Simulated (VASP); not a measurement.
# Sb3As4 (an interface model) in VASP: single point with PBE

Aim: the single point of Sb3As4 (an interface model) with PBE.

Program: VASP 6.6.1. These are calculated values, not measurements. Logs are shortened: lines on timing, memory, paths and dates and some standing lists are left out, and cuts for length are marked.

### 1 The cell of the first run

The cell holds layers of an interface, 14 atoms: a = 7.085 Å, b = 7.085 Å, c = 21.250 Å, α = 90.00°, β = 90.00°, γ = 120.00°.

### 2 Single point, PBE

The input, INCAR:

```
  ALGO = Normal
  DIPOL = 0.5 0.5 0.481
  EDIFF = 1E-6
  ENCUT = 400
  GGA = PE
  GGA_COMPAT = F
  IDIPOL = 3
  ISIF = 2
  ISMEAR = 0
  LASPH = T
  LCHARG = T
  LDIPOL = T
  LELF = T
  LREAL = F
  LVACPOTAV = T
  LVHAR = T
  LWAVE = F
  NBANDS = 48
  NELM = 120
  NELMDL = -8
  PREC = Accurate
  SIGMA = 0.04
```

The input, KPOINTS:

```
k-points
0
Gamma
  6 6 1
```

The input, POSCAR:

```
Sb3As4
1.0
    7.0850829663      0.0000000000      0.0000000000
   -3.5425414831      6.1358618367      0.0000000000
    0.0000000000      0.0000000000     21.2500000000
As Sb
8 6
Direct
    0.1666666667      0.3333333333      0.3439730013
    0.1747301040      0.8355277197      0.3439940488
    0.6702083042      0.3320941786      0.3437390815
    0.6688521679      0.8272952077      0.3439869071
    0.3366884684      0.1697728196      0.4084898950
    0.3367387759      0.6654181521      0.4093959740
    0.8324951708      0.1608782867      0.4085033201
    0.8412096091      0.6655207378      0.4085418877
    0.6666670000      0.6666670000      0.5828761875
    0.3342269067      0.9980276528      0.5829444244
    1.0026702894      0.3346797104      0.5829256337
    0.3347797997      0.3322187511      0.6589696776
    0.9999067697      0.6662338237      0.6591165172
    0.6688684136      1.0009243327      0.6590140323
```

Potentials or basis: VASP PAW PBE potentials, release 64 (As, Sb).

Command:

```bash
> cat potpaw_PBE.64/As/POTCAR potpaw_PBE.64/Sb/POTCAR > POTCAR
> mpirun -np 1 vasp_std > vasp.out
```

OUTCAR:

```text
EDIFF = 1E-6
   ENCUT = 400
   GGA = PE
   ISIF = 2
   ISMEAR = 0
   LASPH = T
   LREAL = F
   NELM = 120
   NELMDL = -8
   PREC = Accurate

 ion  position               nearest neighbor table
   1  0.167  0.333  0.344-   5 2.46   6 2.47   7 2.47
   2  0.175  0.836  0.344-   8 2.46   6 2.47   5 2.47
   3  0.670  0.332  0.344-   5 2.47   7 2.47   8 2.47
   4  0.669  0.827  0.344-   7 2.46   6 2.47   8 2.47
   5  0.337  0.170  0.408-   1 2.46   3 2.47   2 2.47
   6  0.337  0.665  0.409-   2 2.47   4 2.47   1 2.47
   7  0.832  0.161  0.409-   4 2.46   3 2.47   1 2.47
   8  0.841  0.666  0.409-   2 2.46   3 2.47   4 2.47
   9  0.667  0.667  0.583-  12 2.86  14 2.86  13 2.86
  10  0.334  0.998  0.583-  14 2.86  13 2.86  12 2.86
  11  0.003  0.335  0.583-  13 2.86  12 2.86  14 2.86
  12  0.335  0.332  0.659-   9 2.86  11 2.86  10 2.86
  13  1.000  0.666  0.659-  11 2.86  10 2.86   9 2.86
  14  0.669  0.001  0.659-  10 2.86   9 2.86  11 2.86

  LATTYP: Found a hexagonal cell.
 ALAT       =     7.0850829663
 C/A-ratio  =     2.9992591620

  Lattice vectors:

 A1 = (   7.0850829663,   0.0000000000,   0.0000000000)
 A2 = (  -3.5425414831,   6.1358618367,   0.0000000000)
 A3 = (   0.0000000000,   0.0000000000,  21.2500000000)

Analysis of symmetry for initial positions (statically):
=====================================================================
 Subroutine PRICEL returns:
 Original cell was already a primitive cell.

 Routine SETGRP: Setting up the symmetry group for a
 hexagonal supercell.

 Subroutine GETGRP returns: Found  1 space group operations
 (whereof  1 operations were pure point group operations)
 out of a pool of 24 trial point group operations.

The static configuration has the point symmetry C_1 .

Analysis of symmetry for dynamics (positions and initial velocities):
=====================================================================
 Subroutine PRICEL returns:
 Original cell was already a primitive cell.

 Routine SETGRP: Setting up the symmetry group for a
 hexagonal supercell.

 Subroutine GETGRP returns: Found  1 space group operations
 (whereof  1 operations were pure point group operations)
 out of a pool of 24 trial point group operations.

The dynamic configuration has the point symmetry C_1 .

 Subroutine INISYM returns: Found  1 space group operations
 (whereof  1 operations are pure point group operations),
 and found     1 'primitive' translations

----------------------------------------------------------------------------------------

                                     Primitive cell

  volume of cell :     923.8032

  direct lattice vectors                    reciprocal lattice vectors
     7.085082966  0.000000000  0.000000000     0.141141608  0.081488145  0.000000000
    -3.542541483  6.135861837  0.000000000     0.000000000  0.162976290  0.000000000
     0.000000000  0.000000000 21.250000000     0.000000000  0.000000000  0.047058824

  length of vectors
     7.085082966  7.085082966 21.250000000     0.162976290  0.162976290  0.047058824

  position of ions in fractional coordinates (direct lattice)
     0.166666667  0.333333333  0.343973001
     0.174730104  0.835527720  0.343994049
     0.670208304  0.332094179  0.343739081
     0.668852168  0.827295208  0.343986907
     0.336688468  0.169772820  0.408489895
     0.336738776  0.665418152  0.409395974
     0.832495171  0.160878287  0.408503320
     0.841209609  0.665520738  0.408541888
     0.666667000  0.666667000  0.582876187
     0.334226907  0.998027653  0.582944424
     0.002670289  0.334679710  0.582925634
     0.334779800  0.332218751  0.658969678
     0.999906770  0.666233824  0.659116517
     0.668868414  0.000924333  0.659014032

  ion indices of the primitive-cell ions
   primitive index   ion index
                 1           1
                 2           2
                 3           3
                 4           4
                 5           5
                 6           6
                 7           7
                 8           8
                 9           9
                10          10
                11          11
                12          12
                13          13
                14          14

----------------------------------------------------------------------------------------

 KPOINTS: k-points

Automatic generation of k-mesh.
 Grid dimensions read from file:
 generate k-points for:    6    6    1

 Generating k-lattice:

  Cartesian coordinates                     Fractional coordinates (reciprocal lattice)
     0.023523601  0.013581358  0.000000000     0.166666667 -0.000000000  0.000000000
     0.000000000  0.027162715  0.000000000     0.000000000  0.166666667  0.000000000
     0.000000000  0.000000000  0.047058824     0.000000000  0.000000000  1.000000000

  Length of vectors
     0.027162715  0.027162715  0.047058824

  Shift w.r.t. Gamma in fractional coordinates (k-lattice)
     0.000000000  0.000000000  0.000000000

 Subroutine IBZKPT returns following result:
 ===========================================

 Found     20 irreducible k-points:

 Following reciprocal coordinates:
            Coordinates               Weight
  0.000000  0.000000  0.000000      1.000000
  0.166667  0.000000  0.000000      2.000000
  0.000000  0.166667  0.000000      2.000000
 -0.166667  0.166667  0.000000      2.000000
  0.333333 -0.000000  0.000000      2.000000
  0.000000  0.333333  0.000000      2.000000
[... 12 lines left out ...]
  0.500000 -0.166667  0.000000      2.000000
  0.333333  0.333333  0.000000      2.000000
   k-points           NKPTS =     20   k-points in BZ     NKDIM =     20   number of bands    NBANDS=     48
   number of dos      NEDOS =    301   number of ions     NIONS =     14
   total plane-waves  NPLWV = 322560
   dimension x,y,z NGX =    48 NGY =   48 NGZ =  140
   dimension x,y,z NGXF=    96 NGYF=   96 NGZF=  280
   ions per type =               8   6
   NGX,Y,Z   is equivalent  to a cutoff of  11.26, 11.26, 10.95 a.u.
   NGXF,Y,Z  is equivalent  to a cutoff of  22.53, 22.53, 21.91 a.u.
 SYSTEM =  unknown system
   PREC   = accura    normal or accurate (medium, high low for compatibility)
   ISTART =      0    job   : 0-new  1-cont  2-samecut
   ICHARG =      2    charge: 1-file 2-atom 10-const
   ISPIN  =      1    spin polarized calculation?
   LNONCOLLINEAR =      F non collinear calculations
   LSORBIT =      F    spin-orbit coupling
   LASPH  =      T    aspherical Exc in radial PAW
   ENCUT  =  400.0 eV  29.40 Ry    5.42 a.u.  11.55 11.55 34.65*2*pi/ulx,y,z
   NELM   =    120;   NELMIN=  2; NELMDL= -8     # of ELM steps
   EDIFF  = 0.1E-05   stopping-criterion for ELM
   LREAL  =      F    real-space projection
   EDIFFG = 0.1E-04   stopping-criterion for IOM
   NSW    =      0    number of steps for IOM
   IBRION =     -1    ionic relax: 0-MD 1-quasi-New 2-CG
   NFREE  =      0    steps in history (QN), initial steepest desc. (CG)
   ISIF   =      2    stress and relaxation
   ISYM   =      2    0-nonsym 1-usesym 2-fastsym
   POTIM  = 0.5000    time-step for ionic-motion
   TEBEG  =    0.0;   TEEND  =   0.0 temperature during run
   PSTRESS=    0.0 pullay stress
   NELECT =      70.0000    total number of electrons
   NUPDOWN=      -1.0000    fix difference up-down
   EMIN   =  10.00;   EMAX   =-10.00  energy-range for DOS
   EFERMI =   0.00;   METHOD = LEGACY
   ISMEAR =     0;   SIGMA  =   0.04  broadening in eV -4-tet -1-fermi 0-gaus
   EFERMI_NEDOS =   21; number of points for ismear=-14 and -15
   IALGO  =     38    algorithm
   IMIX   =      4    mixing-type and parameters
     AMIX     =   0.40;   BMIX     =  1.00
     AMIX_MAG =   1.60;   BMIX_MAG =  1.00
  volume/ion in A,a.u.               =      65.99       445.30
  Fermi-wavevector in a.u.,A,eV,Ry     =   0.692757  1.309121  6.529606  0.479912
  Thomas-Fermi vector in A             =   1.774780
   LORBIT       =      0    0 simple, 1 ext, 2 COOP (PROOUT), +10 PAW based schemes
   GGA     = PE    functional components
   LHFCALC =     F    Hartree Fock is set to
   AEXX    =    0.0000 exact exchange contribution
   IVDW    =     0    specifies the selected vdW correction
   LEPSILON=     F    determine dielectric tensor
   LRPA    =     F    only Hartree local field effects (RPA)
 non-spin polarized calculation
 Gauss-broadening in eV      SIGMA  =   0.04
  energy-cutoff  :      400.00
  volume of cell :      923.80
 maximum number of plane-waves:     16863
 NGX is ok and might be reduce to    48
   NGX = 23   NGY = 23   NGZ = 69

 number of electron      69.9999997 magnetization

 dipolmoment           0.000000      0.000000     -0.002106 electrons x Angstroem

 Free energy of the ion-electron system (eV)
  ---------------------------------------------------
  ext. energy  EPLUGINS =         0.00000000
  ---------------------------------------------------
  free energy    TOTEN  =       -61.50033583 eV

  energy without entropy =      -61.50033583  energy(sigma->0) =      -61.50033583

 E-fermi :  -0.6578     XC(G=0):  -4.5623

 val. band max:       -0.8319417486   @ k =   0.0000   0.0000   0.0000
 cond. band min:       0.2905897155   @ k =   0.3333  -0.0000   0.0000
 fundamental gap:      1.1225314642
 Fermi energy:        -0.6577743280

 k-point     1 :       0.0000    0.0000    0.0000
  band No.  band energies     occupation
      1     -15.1335      2.00000
      2     -12.5447      2.00000
      3     -12.5421      2.00000
      4     -12.5419      2.00000
      5     -12.2268      2.00000
      6     -10.5387      2.00000
[... 39 lines left out ...]
     46       2.0261      0.00000
     47       2.0267      0.00000
[... 908 lines left out ...]
      6     -11.0854      2.00000
[... 39 lines left out ...]
     46       2.3925      0.00000
     47       2.3972      0.00000
 [bands above 47 left out]

------------------------ aborting loop because EDIFF is reached ----------------------------------------

  FORCE on cell =-STRESS in cart. coord.  units (eV):
  Direction    XX          YY          ZZ          XY          YZ          ZX
  --------------------------------------------------------------------------------------
  -------------------------------------------------------------------------------------
  Total        6.6847226      6.6851397      5.4239626     -0.0000543     -0.0000579     -0.0009050
  in kB       11.5934990     11.5942224      9.4069280     -0.0000941     -0.0001005     -0.0015696
  external PRESSURE =      10.8648831 kB  Pullay stress =       0.0000000 kB

 VOLUME and BASIS-vectors are now :
 -----------------------------------------------------------------------------
  energy-cutoff  :      400.00
  volume of cell :      923.80
      direct lattice vectors                 reciprocal lattice vectors
     7.085082966  0.000000000  0.000000000     0.141141608  0.081488145  0.000000000
    -3.542541483  6.135861837  0.000000000     0.000000000  0.162976290  0.000000000
     0.000000000  0.000000000 21.250000000     0.000000000  0.000000000  0.047058824

 POSITION                                       TOTAL-FORCE (eV/Angst)
 -----------------------------------------------------------------------------------
      0.00000      2.04529      7.30943        -0.012966      0.008288     -0.536497
     -1.72191      5.12668      7.30987         0.013280      0.006969     -0.536562
      3.57202      2.03768      7.30446         0.000325      0.000322     -0.531863
      1.80815      5.07617      7.30972        -0.000367     -0.015536     -0.536039
      1.78404      1.04170      8.68041         0.005913     -0.010836      0.488889
      0.02855      4.08291      8.69966         0.000674      0.000064      0.478303
      5.32838      0.98713      8.68070         0.006100      0.010295      0.488700
      3.60241      4.08354      8.68152        -0.012862      0.000379      0.488284
      2.36170      4.09058     12.38612         0.006068      0.000021     -0.304561
     -1.16753      6.12376     12.38757        -0.003158      0.005707     -0.304523
     -1.16670      2.05355     12.38717        -0.003414     -0.005584     -0.304533
      1.19504      2.03845     14.00311         0.004010     -0.004164      0.369797
      4.72426      4.08792     14.00623        -0.005852     -0.001233      0.370495
      4.73571      0.00567     14.00405         0.002248      0.005308      0.370110
 -----------------------------------------------------------------------------------
    total drift:                                0.000185     -0.000103      0.000074

  FREE ENERGIE OF THE ION-ELECTRON SYSTEM (eV)
  ---------------------------------------------------
  free  energy   TOTEN  =       -61.5003358295 eV

  energy  without entropy=      -61.5003358295  energy(sigma->0) =      -61.50033583

 vacuum level on the upper side and lower side of the slab         4.080         4.089
```

Run time: 49 min. Hardware: 1 thread of Intel Xeon 8259CL, shared host; peak memory 0.87 GiB.

What came out:

```
Free energy            : -61.5003 eV
Largest force          : 0.537 eV/Å
Band gap on the k mesh : 1.12 eV (least direct gap 1.17 eV)
```

Forces in eV/Å, atoms in the order of the input:
```
As  -0.013  0.008 -0.536
As   0.013  0.007 -0.537
As   0.000  0.000 -0.532
As   0.000 -0.016 -0.536
As   0.006 -0.011  0.489
As   0.001  0.000  0.478
As   0.006  0.010  0.489
As  -0.013  0.000  0.488
Sb   0.006  0.000 -0.305
Sb  -0.003  0.006 -0.305
Sb  -0.003 -0.006 -0.305
Sb   0.004 -0.004  0.370
Sb  -0.006 -0.001  0.370
Sb   0.002  0.005  0.370
```

Caveat: spin-orbit coupling is left out, which moves the levels of the heavy elements.
